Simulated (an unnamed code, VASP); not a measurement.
# Two plane-wave programs on ZrTi2B3

```
Zr Ti B
1.0
     4.71463    0.00000    0.00000
    -2.35732    4.08299    0.00000
     0.00000    0.00000    3.31141
Zr Ti B
1 2 3
Direct
  0.00000 0.00000 0.88881
  0.66667 0.33333 0.96314
  0.33333 0.66667 0.96314
  0.50000 0.50000 0.45952
  0.50000 0.00000 0.45952
  0.00000 0.50000 0.45952
```

Change from the starting cell: species swapped into the ErCo3Ge2 type (P6mm, No. 183).

Alike in both runs: task relaxation of cell and atoms; functional PBE; k mesh 4 × 4 × 5; occupations gaussian, width 0.2 eV; no spin polarisation.

```csv
,VASP,unnamed code
version,VASP 6.6.1,unnamed code
potentials or method,"VASP PAW PBE potentials, release 64 (Zr_sv, Ti_sv, B), cutoff 600 eV","scalar-relativistic, plane waves, PAW"
valence electrons in the cell,45,45
```

|  | VASP | unnamed code | unnamed code less VASP |
| --- | --- | --- | --- |
| gap on the k mesh at the Fermi level, each at its own relaxed structure (eV) | none | none | - |
| relaxed volume (Å³/atom) | 12.52 | 12.48 | -0.035 |
| relaxed cell length with the largest relative difference (Å) | 4.957 | 4.950 | -0.0070 |

A gap of «none» marks a metal or a gap that the smearing closes.

The k mesh is coarse, so the values compare programs but aren't converged. Noted on VASP's run: the volume moved by over 15 %.

Cost of the runs:

|  | VASP | unnamed code |
| --- | --- | --- |
| wall time | not given | 13 s |
| run on | 1 core | 1 thread |
| processor | Intel Xeon Platinum 8375C (Ice Lake) | AMD EPYC 9R45 (Zen 5) |
| launch command | `mpirun -np 1 vasp_std > vasp.out` | `dft run input.yaml --threads 1 --pin off --max-ram 2560MiB --backend cpu --events-out ev --progress --plain --runs-dir out` |

Each time is that of a single run on a host shared with other jobs, which can slow it. The unnamed code's time covers its whole relaxation, of 9 steps. The unnamed code was a development build.
